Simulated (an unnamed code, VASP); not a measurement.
# One calculation of Y, two programs

```
Y
1.0
     3.58901    0.00000    0.00000
    -1.79450    3.10817    0.00000
     0.00000    0.00000    8.66317
Y
3
Direct
  0.33333 0.66667 0.83311
  0.00000 0.00000 0.50000
  0.66667 0.33333 0.16689
```

Alike in both runs: functional PBE; k mesh 6 × 6 × 2; occupations gaussian, width 0.1 eV; no spin polarisation.

The unnamed code relaxed the structure, and its values are those at the end. VASP's run is a single point on that final structure, the one shown.

```csv
,VASP,unnamed code
version,VASP 6.6.1,unnamed code
potentials or method,"VASP PAW PBE potentials, release 64 (Y_sv)","scalar-relativistic, plane waves, PAW"
plane-wave cutoff (eV),520,420
valence electrons in the cell,33,33
```

|  | VASP | unnamed code | unnamed code less VASP |
| --- | --- | --- | --- |
| gap on the k mesh at the Fermi level (eV) | none | none | - |
| pressure (GPa) | 0.0 | 0.1 | +0.12 |
| rms of the force components (eV/Å) | 0.005 | 0.005 | 0.0000 |

A gap of «none» marks a metal or a gap that the smearing closes.

The k mesh is coarse, so the values compare programs but aren't converged.

How long it took:

- unnamed code: 5.5 s of wall time on 1 thread of an Intel Xeon at 2.7 GHz, started by `dft run input.yaml --threads 1 --pin off --max-ram 2560MiB --backend cpu --events-out ev --progress --plain --runs-dir out`.

Each time is that of a single run on a host shared with other jobs, which can slow it. The unnamed code's time covers its whole relaxation, of 4 steps. The unnamed code was a development build.
